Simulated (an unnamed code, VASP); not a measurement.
WS2F in VASP and in the unnamed code

The input INCAR:

```
SYSTEM = WS2F
ALGO     = Fast           ! electronic algorithm
EDIFF    = 1E-7           ! SCF threshold, eV
EDIFFG   = -0.01          ! ionic threshold
ENCUT    = 600            ! plane-wave cutoff, eV
GGA      = PE             ! functional
IBRION   = 2              ! ionic algorithm
ISIF     = 3              ! what is computed and relaxed
ISMEAR   = 0              ! smearing method
LASPH    = .TRUE.         ! aspherical terms in the spheres
LCHARG   = .FALSE.        ! write CHGCAR
LREAL    = .FALSE.        ! projectors in reciprocal space
LWAVE    = .FALSE.        ! write WAVECAR
NELM     = 60             ! most SCF steps
NSW      = 100            ! ionic steps
PREC     = Accurate       ! precision mode
SIGMA    = 0.1            ! smearing width, eV
```

The input KPOINTS:

```
k-points
0
G
  18 18 6
  0 0 0
```

POSCAR

```
WS2F
1.0
    3.1735823455      0.0000000000      0.0000000000
   -1.5867911728      2.7484029322      0.0000000000
    0.0000000000      0.0000000000      8.5830309401
W S F
1 2 1
Direct
    0.0000000000      0.0000000000      0.5000000000
    0.0000000000      0.0000000000      0.7554046554
    0.0000000000      0.0000000000      0.2445953446
    0.0000000000      0.0000000000      0.0000000000
```

Input for the unnamed code:

```yaml
crystal:
  lattice:
    - [3.1735823455, 0.0, 0.0]
    - [-1.5867911728, 2.7484029322, 0.0]
    - [0.0, 0.0, 8.5830309401]
  atoms:
    - { symbol: W, position: [0.0, 0.0, 0.5] }
    - { symbol: S, position: [0.0, 0.0, 0.7554046554] }
    - { symbol: S, position: [0.0, 0.0, 0.2445953446] }
    - { symbol: F, position: [0.0, 0.0, 0.0] }
basis:
  ecutwfc: 420
kpoints:
  mp_grid: { grid: [18, 18, 6] }
hamiltonian:
  xc: pbe
scf:
  occupations: { method: gaussian, width: 0.1 }
output:
  forces: true
  stress: true
  eigenvalues: true
  write_density: true
  write_potential: true
  elf: true
  volumetric_format: npy
relax:
  adjacent_minimum: "off"
  f_tol: 0.01
  max_steps: 80
  cell: { stress_tol: 0.05 }
```

Alike in both runs: task relaxation of cell and atoms; functional PBE; k mesh 18 × 18 × 6; occupations gaussian, width 0.1 eV; no spin polarisation.

```csv
,VASP,unnamed code
version,VASP 6.6.1,unnamed code
potentials or method,"VASP PAW PBE potentials, release 64 (W_sv, S, F)","scalar-relativistic, plane waves, PAW"
plane-wave cutoff (eV),600,420
valence electrons in the cell,33,33
```

```csv
,VASP,unnamed code,unnamed code less VASP
"gap on the k mesh at the Fermi level, each at its own relaxed structure (eV)",none,none,-
relaxed volume (Å³/atom),18.04,18.07,+0.025
relaxed length of the cell vector where the two differ most in proportion (Å),3.105,3.108,+0.0025
```

A gap of «none» marks a metal or a gap that the smearing closes.

Neither program's run includes spin-orbit coupling.

How long it took:

- unnamed code: 87 s of wall time on 1 thread of an Intel Xeon 6975P-C (Granite Rapids), started by `dft run input.yaml --threads 1 --pin off --max-ram 2048MiB --backend cpu --events-out ev --progress --plain --runs-dir out`.

Each time is that of a single run on a shared host, so it is rough. The unnamed code's time covers its whole relaxation, of 13 steps. The unnamed code was a development build.
